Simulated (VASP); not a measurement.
The system is CmAs.

```
Cm As
1.0
     0.02337    2.99480    3.02711
     2.98714    0.06657    2.98391
     2.95873    2.92320    0.09498
Cm As
1 1
Direct
  0.44993 0.48149 0.52329
  0.96571 0.99206 0.07076
```

Base run:

| Property | Result |
| --- | --- |
| Program | VASP 6.6.1 |
| Functional | PBE |
| Potentials or basis | VASP PAW PBE potentials, release 64 (Cm, As) |
| Cutoff | 520 eV |
| k mesh | 5 × 5 × 5, shifted |
| Occupations | fermi-dirac, width 0.1 eV |
| Spin | collinear spin |
| Starting moments | [7.42, -0.13] μB |
| Hubbard terms | Cm f U = 5.51 eV |

Its results: band gap on the k mesh 0.15 eV (least direct gap 0.34 eV); pressure 5.2 GPa; largest force 1.398 eV/Å.

The run is repeated on the same cell with these changes: spin from collinear spin to no spin polarisation; further incar settings from ALGO = Normal; EDIFF = 1e-06; NBANDS = 22 to ALGO = Normal; EDIFF = 1e-06; NBANDS = 18. What comes out?

Band gap on the k mesh zero (an odd number of electrons rules out a gap without spin polarisation); pressure 3.8 GPa; largest force 1.344 eV/Å.

Caveats: some runs use coarse meshes; spin-orbit coupling is left out, which moves the levels of the heavy elements; the U is typed as a test and isn't derived for this compound; the magnetic or orbital state may not be the lowest (at least some runs); the stress differs along the axes, from 3 to 8 GPa (at least some runs); a shifted mesh leaves out Γ, where band edges can lie (at least some runs); forces of over 1 eV/Å act on the atoms, so gaps and moduli don't describe the material at rest (at least some runs); an odd number of electrons without spin polarisation forces a metal (at least some runs).

A k mesh can miss the band edges.

Run times: of two timed runs behind this (PBE+U single point; inputs of 2 atoms), the shorter took 85 s of wall time and the longer 3.3 min, on one MPI rank of Intel Xeon Platinum 8488C (Sapphire Rapids). Launch command: `mpirun -np 1 vasp_std > vasp.out`. The hosts were shared with other jobs.
